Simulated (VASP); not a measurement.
# In3H (Pm-3m) in VASP: further runs

In3H is run at these levels: PBE; tasks: single point, relaxation of cell and atoms.

All numbers are computed with VASP 6.6.1; they aren't measurements. Logs are shortened: lines on timing, memory, paths and dates and some standing lists are left out, and cuts for length are marked.

## Step 1: The cell of the first run

It takes space group Pm-3m (No. 221, cubic). The conventional cell has a = 4.504 Å, b = 4.504 Å, c = 4.504 Å, α = 90.00°, β = 90.00°, γ = 90.00°. In (site symmetry 4/mmm) has 8 In at 3.19 Å and 4 H at 3.19 Å within 4.2 Å. Within 4.2 Å of H (site symmetry m-3m) lie 12 In at 3.19 Å.

## Step 2: Single point, PBE

INCAR reads:

```
  PREC = Accurate
  ENCUT = 520
  EDIFF = 1E-6
  ISMEAR = 0
  SIGMA = 0.1
  LREAL = F
  LASPH = T
  NELM = 100
  ALGO = Normal
  ISIF = 2
  LWAVE = F
  LCHARG = F
  GGA = PE
  NBANDS = 28
```

KPOINTS reads:

```
Automatic mesh
0
Gamma
  10 10 10
```

POSCAR reads:

```
In3H
1.0
    4.5044447572      0.0000000000      0.0000000000
    0.0000000000      4.5044447572      0.0000000000
    0.0000000000      0.0000000000      4.5044447572
In H
3 1
Direct
    0.0000000000      0.5000000000      0.5000000000
    0.5000000000      0.0000000000      0.5000000000
    0.5000000000      0.5000000000      0.0000000000
    0.0000000000      0.0000000000      0.0000000000
```

Potentials or basis: VASP PAW PBE potentials, release 64 (In_d, H).

Launch:

```console
$ cat potpaw_PBE.64/In_d/POTCAR potpaw_PBE.64/H/POTCAR > POTCAR
$ mpirun -np 1 vasp_std > vasp.out
```

OUTCAR:

```text
PREC = Accurate
   ENCUT = 520
   EDIFF = 1E-6
   ISMEAR = 0
   LREAL = F
   LASPH = T
   NELM = 100
   ISIF = 2
   GGA = PE

 ion  position               nearest neighbor table
   1  0.000  0.500  0.500-   2 3.19   3 3.19   3 3.19   2 3.19   2 3.19   3 3.19   3 3.19   2 3.19

   2  0.500  0.000  0.500-   1 3.19   3 3.19   3 3.19   1 3.19   3 3.19   3 3.19   1 3.19   1 3.19

   3  0.500  0.500  0.000-   1 3.19   2 3.19   1 3.19   2 3.19   2 3.19   2 3.19   1 3.19   1 3.19

   4  0.000  0.000  0.000-

  LATTYP: Found a simple cubic cell.
 ALAT       =     4.5044447572

  Lattice vectors:

 A1 = (   4.5044447572,   0.0000000000,   0.0000000000)
 A2 = (   0.0000000000,   4.5044447572,   0.0000000000)
 A3 = (   0.0000000000,   0.0000000000,   4.5044447572)

Analysis of symmetry for initial positions (statically):
=====================================================================
 Subroutine PRICEL returns:
 Original cell was already a primitive cell.

 Routine SETGRP: Setting up the symmetry group for a
 simple cubic supercell.

 Subroutine GETGRP returns: Found 48 space group operations
 (whereof 48 operations were pure point group operations)
 out of a pool of 48 trial point group operations.

The static configuration has the point symmetry O_h .

Analysis of symmetry for dynamics (positions and initial velocities):
=====================================================================
 Subroutine PRICEL returns:
 Original cell was already a primitive cell.

 Routine SETGRP: Setting up the symmetry group for a
 simple cubic supercell.

 Subroutine GETGRP returns: Found 48 space group operations
 (whereof 48 operations were pure point group operations)
 out of a pool of 48 trial point group operations.

The dynamic configuration has the point symmetry O_h .

 Subroutine INISYM returns: Found 48 space group operations
 (whereof 48 operations are pure point group operations),
 and found     1 'primitive' translations

----------------------------------------------------------------------------------------

                                     Primitive cell

  volume of cell :      91.3953

  direct lattice vectors                    reciprocal lattice vectors
     4.504444757  0.000000000  0.000000000     0.222002945  0.000000000  0.000000000
     0.000000000  4.504444757  0.000000000     0.000000000  0.222002945  0.000000000
     0.000000000  0.000000000  4.504444757     0.000000000  0.000000000  0.222002945

  length of vectors
     4.504444757  4.504444757  4.504444757     0.222002945  0.222002945  0.222002945

  position of ions in fractional coordinates (direct lattice)
     0.000000000  0.500000000  0.500000000
     0.500000000  0.000000000  0.500000000
     0.500000000  0.500000000  0.000000000
     0.000000000  0.000000000  0.000000000

  ion indices of the primitive-cell ions
   primitive index   ion index
                 1           1
                 2           2
                 3           3
                 4           4

----------------------------------------------------------------------------------------

 KPOINTS: Automatic mesh

Automatic generation of k-mesh.
 Grid dimensions read from file:
 generate k-points for:   10   10   10

 Generating k-lattice:

  Cartesian coordinates                     Fractional coordinates (reciprocal lattice)
     0.022200294  0.000000000  0.000000000     0.100000000  0.000000000  0.000000000
     0.000000000  0.022200294  0.000000000     0.000000000  0.100000000  0.000000000
     0.000000000  0.000000000  0.022200294     0.000000000  0.000000000  0.100000000

  Length of vectors
     0.022200294  0.022200294  0.022200294

  Shift w.r.t. Gamma in fractional coordinates (k-lattice)
     0.000000000  0.000000000  0.000000000

 Subroutine IBZKPT returns following result:
 ===========================================

 Found     56 irreducible k-points:

 Following reciprocal coordinates:
            Coordinates               Weight
  0.000000  0.000000  0.000000      1.000000
  0.100000  0.000000  0.000000      6.000000
  0.200000  0.000000  0.000000      6.000000
  0.300000  0.000000  0.000000      6.000000
  0.400000  0.000000  0.000000      6.000000
  0.500000  0.000000  0.000000      3.000000
[... 16 lines left out ...]
  0.200000  0.100000  0.100000     24.000000
  0.300000  0.100000  0.100000     24.000000
 [... further k-points ...]
   k-points           NKPTS =     56   k-points in BZ     NKDIM =     56   number of bands    NBANDS=     28
   number of dos      NEDOS =    301   number of ions     NIONS =      4
   total plane-waves  NPLWV =  46656
   dimension x,y,z NGX =    36 NGY =   36 NGZ =   36
   dimension x,y,z NGXF=    72 NGYF=   72 NGZF=   72
   ions per type =               3   1
   NGX,Y,Z   is equivalent  to a cutoff of  13.29, 13.29, 13.29 a.u.
   NGXF,Y,Z  is equivalent  to a cutoff of  26.57, 26.57, 26.57 a.u.
 SYSTEM =  unknown system
   PREC   = accura    normal or accurate (medium, high low for compatibility)
   ISTART =      0    job   : 0-new  1-cont  2-samecut
   ICHARG =      2    charge: 1-file 2-atom 10-const
   ISPIN  =      1    spin polarized calculation?
   LNONCOLLINEAR =      F non collinear calculations
   LSORBIT =      F    spin-orbit coupling
   LASPH  =      T    aspherical Exc in radial PAW
   ENCUT  =  520.0 eV  38.22 Ry    6.18 a.u.   8.38  8.38  8.38*2*pi/ulx,y,z
   NELM   =    100;   NELMIN=  2; NELMDL= -5     # of ELM steps
   EDIFF  = 0.1E-05   stopping-criterion for ELM
   LREAL  =      F    real-space projection
   EDIFFG = 0.1E-04   stopping-criterion for IOM
   NSW    =      0    number of steps for IOM
   IBRION =     -1    ionic relax: 0-MD 1-quasi-New 2-CG
   NFREE  =      0    steps in history (QN), initial steepest desc. (CG)
   ISIF   =      2    stress and relaxation
   ISYM   =      2    0-nonsym 1-usesym 2-fastsym
   POTIM  = 0.5000    time-step for ionic-motion
   TEBEG  =    0.0;   TEEND  =   0.0 temperature during run
   PSTRESS=    0.0 pullay stress
   NELECT =      40.0000    total number of electrons
   NUPDOWN=      -1.0000    fix difference up-down
   EMIN   =  10.00;   EMAX   =-10.00  energy-range for DOS
   EFERMI =   0.00;   METHOD = LEGACY
   ISMEAR =     0;   SIGMA  =   0.10  broadening in eV -4-tet -1-fermi 0-gaus
   EFERMI_NEDOS =   21; number of points for ismear=-14 and -15
   IALGO  =     38    algorithm
   IMIX   =      4    mixing-type and parameters
     AMIX     =   0.40;   BMIX     =  1.00
     AMIX_MAG =   1.60;   BMIX_MAG =  1.00
  volume/ion in A,a.u.               =      22.85       154.19
  Fermi-wavevector in a.u.,A,eV,Ry     =   1.242950  2.348834 21.019967  1.544924
  Thomas-Fermi vector in A             =   2.377282
   LORBIT       =      0    0 simple, 1 ext, 2 COOP (PROOUT), +10 PAW based schemes
   GGA     = PE    functional components
   LHFCALC =     F    Hartree Fock is set to
   AEXX    =    0.0000 exact exchange contribution
   IVDW    =     0    specifies the selected vdW correction
   LEPSILON=     F    determine dielectric tensor
   LRPA    =     F    only Hartree local field effects (RPA)
 non-spin polarized calculation
 Gauss-broadening in eV      SIGMA  =   0.10
  energy-cutoff  :      520.00
  volume of cell :       91.40
 maximum number of plane-waves:      2517
 NGX is ok and might be reduce to    36

 number of electron      40.0000042 magnetization

 Free energy of the ion-electron system (eV)
  ---------------------------------------------------
  ext. energy  EPLUGINS =         0.00000000
  ---------------------------------------------------
  free energy    TOTEN  =        -9.31033873 eV

  energy without entropy =       -9.29651978  energy(sigma->0) =       -9.30342925

 E-fermi :   5.9205     XC(G=0):  -9.7171

 val. band max:        5.8883487417   @ k =   0.3000   0.2000   0.0000
 cond. band min:       5.9381333032   @ k =   0.4000   0.3000   0.2000
 fundamental gap:      0.0497845615
 Fermi energy:         5.9205462465

 k-point     1 :       0.0000    0.0000    0.0000
  band No.  band energies     occupation
      1      -8.9848      2.00000
      2      -8.9848      2.00000
      3      -8.9848      2.00000
      4      -8.9693      2.00000
      5      -8.7973      2.00000
      6      -8.7973      2.00000
[... 20 lines left out ...]
     27      13.0370      0.00000
     28      13.0370      0.00000

 k-point     2 :       0.1000    0.0000    0.0000
  band No.  band energies     occupation
      1      -8.9822      2.00000
      2      -8.9704      2.00000
      3      -8.9704      2.00000
      4      -8.9574      2.00000
      5      -8.7951      2.00000
      6      -8.7875      2.00000
[... 20 lines left out ...]
     27      12.8119      0.00000
     28      12.8119      0.00000

 k-point     3 :       0.2000    0.0000    0.0000
  band No.  band energies     occupation
      1      -8.9753      2.00000
      2      -8.9284      2.00000
      3      -8.9284      2.00000
      4      -8.9237      2.00000
      5      -8.7892      2.00000
      6      -8.7597      2.00000
[... 20 lines left out ...]
     27      12.7548      0.00000
     28      12.7548      0.00000

 k-point     4 :       0.3000    0.0000    0.0000
  band No.  band energies     occupation
      1      -8.9664      2.00000
      2      -8.8756      2.00000
      3      -8.8621      2.00000
      4      -8.8621      2.00000
      5      -8.7806      2.00000
      6      -8.7189      2.00000
[... 578 lines left out ...]
     27      13.0179      0.00000
     28      13.0179      0.00000

 k-point    23 :       0.2000    0.1000    0.1000
  band No.  band energies     occupation
      1      -8.9573      2.00000
      2      -8.9255      2.00000
      3      -8.9152      2.00000
      4      -8.8892      2.00000
      5      -8.7721      2.00000
      6      -8.7484      2.00000
[... 20 lines left out ...]
     27      12.4602      0.00000
     28      13.0075      0.00000

 k-point    24 :       0.3000    0.1000    0.1000
  band No.  band energies     occupation
      1      -8.9454      2.00000
      2      -8.8815      2.00000
      3      -8.8585      2.00000
      4      -8.8306      2.00000
      5      -8.7630      2.00000
      6      -8.7049      2.00000
[... 20 lines left out ...]
     27      11.8398      0.00000
     28      13.1740      0.00000

 [... further k-points ...]

------------------------ aborting loop because EDIFF is reached ----------------------------------------

  FORCE on cell =-STRESS in cart. coord.  units (eV):
  Direction    XX          YY          ZZ          XY          YZ          ZX
  --------------------------------------------------------------------------------------
  -------------------------------------------------------------------------------------
  Total       -0.0231482     -0.0231482     -0.0231482     -0.0000000      0.0000000      0.0000000
  in kB       -0.4057926     -0.4057926     -0.4057926     -0.0000000      0.0000000      0.0000000
  external PRESSURE =      -0.4057926 kB  Pullay stress =       0.0000000 kB

 VOLUME and BASIS-vectors are now :
 -----------------------------------------------------------------------------
  energy-cutoff  :      520.00
  volume of cell :       91.40
      direct lattice vectors                 reciprocal lattice vectors
     4.504444757  0.000000000  0.000000000     0.222002945  0.000000000  0.000000000
     0.000000000  4.504444757  0.000000000     0.000000000  0.222002945  0.000000000
     0.000000000  0.000000000  4.504444757     0.000000000  0.000000000  0.222002945

 POSITION                                       TOTAL-FORCE (eV/Angst)
 -----------------------------------------------------------------------------------
      0.00000      2.25222      2.25222         0.000000      0.000000      0.000000
      2.25222      0.00000      2.25222         0.000000      0.000000      0.000000
      2.25222      2.25222      0.00000         0.000000      0.000000      0.000000
      0.00000      0.00000      0.00000         0.000000      0.000000      0.000000
 -----------------------------------------------------------------------------------
    total drift:                                0.000000      0.000000      0.000000

  FREE ENERGIE OF THE ION-ELECTRON SYSTEM (eV)
  ---------------------------------------------------
  free  energy   TOTEN  =        -9.3103387253 eV

  energy  without entropy=       -9.2965197780  energy(sigma->0) =       -9.30342925
```

It took 87 s on 1 thread of Intel Xeon 8481C, shared host; peak memory 0.27 GiB.

What came out:

```yaml
Free_energy: -9.3103 eV
Pressure: 0.0 GPa
Band_gap_on_the_k_mesh: zero (bands 20 and 21 overlap by 3.21 eV)
```

Caveat: spin-orbit coupling is left out, which moves the levels of the heavy elements.

## Step 3: Relaxation of cell and atoms, PBE

This run uses another cell than the first one, of 23.24 Å³/atom.

INCAR reads:

```
PREC = Accurate
ENCUT = 600
EDIFF = 1E-7
ISMEAR = 0
SIGMA = 0.1
LREAL = F
LASPH = T
NELM = 100
ALGO = Normal
ISIF = 3
LWAVE = F
LCHARG = F
GGA = PE
IBRION = 2
NSW = 100
EDIFFG = -0.01
```

KPOINTS is that of step 2.

POSCAR reads:

```
In3H
1.0
    4.5299760447      0.0000000000      0.0000000000
    0.0000000000      4.5299760447      0.0000000000
    0.0000000000      0.0000000000      4.5299760447
In H
3 1
Direct
    0.0000000000      0.5000000000      0.5000000000
    0.5000000000      0.0000000000      0.5000000000
    0.5000000000      0.5000000000      0.0000000000
    0.0000000000      0.0000000000      0.0000000000
```

Potentials or basis: VASP PAW PBE potentials, release 64 (In_d, H).

Launch:

```console
$ cat potpaw_PBE.64/In_d/POTCAR potpaw_PBE.64/H/POTCAR > POTCAR
$ mpirun -np 1 vasp_std > vasp.out
```

It took 4 min on 1 thread of Intel Xeon 8481C, shared host; peak memory 0.3 GiB.

Results (log left out):

```
Free energy                           : -9.3106 eV
Relaxed volume                        : 22.85 Å³/atom
Relaxed cell                          : a = 4.504 Å, b = 4.504 Å, c = 4.504 Å, α = 90.00°, β = 90.00°, γ = 90.00°
Space group after relaxing (to 0.1 Å) : Pm-3m (No. 221)
Energy gained by relaxing             : 0.7 meV/atom
Ionic steps                           : 3
Pressure after relaxing               : 0.0 GPa
Band gap on the k mesh                : zero (bands 20 and 21 overlap by 3.21 eV)
```

Step by step:
```csv
step,energy change (eV),largest force (eV/Å),pressure (GPa),volume (Å³)
1,0.0000,0.0000,-0.55,92.96
2,-0.0024,0.0000,-0.18,91.90
3,-0.0027,0.0000,0.00,91.38
```

Final structure:
```
In H
1.0
     4.50420    0.00000    0.00000
     0.00000    4.50420    0.00000
     0.00000    0.00000    4.50420
In H
3 1
Cartesian
  0.0000 2.2521 2.2521
  2.2521 0.0000 2.2521
  2.2521 2.2521 0.0000
  0.0000 0.0000 0.0000
```

Levels at points of the mesh, in eV from the Fermi level:
```
           k point  band 16  band 17  band 18  band 19  band 20  band 21  band 22  band 23  band 24
(0.00, 0.00, 0.00)    -9.08    -1.21    -1.21    -1.14    -1.14    -1.14    -0.97     5.41     5.41
(0.50, 0.00, 0.00)    -7.58    -6.52    -0.66    -0.56     0.34     0.34     2.25     2.25     2.53
(0.50, 0.50, 0.00)    -5.98    -5.14    -5.14    -3.65     1.38     2.29     2.44     2.91     2.91
(0.50, 0.50, 0.50)    -3.92    -3.92    -3.92    -3.70    -1.94    -1.83    -1.83    -1.83     9.69
```

Caveat: spin-orbit coupling is left out, which moves the levels of the heavy elements.

The gap in the log of VASP goes by the Fermi energy; the results here count the filled bands.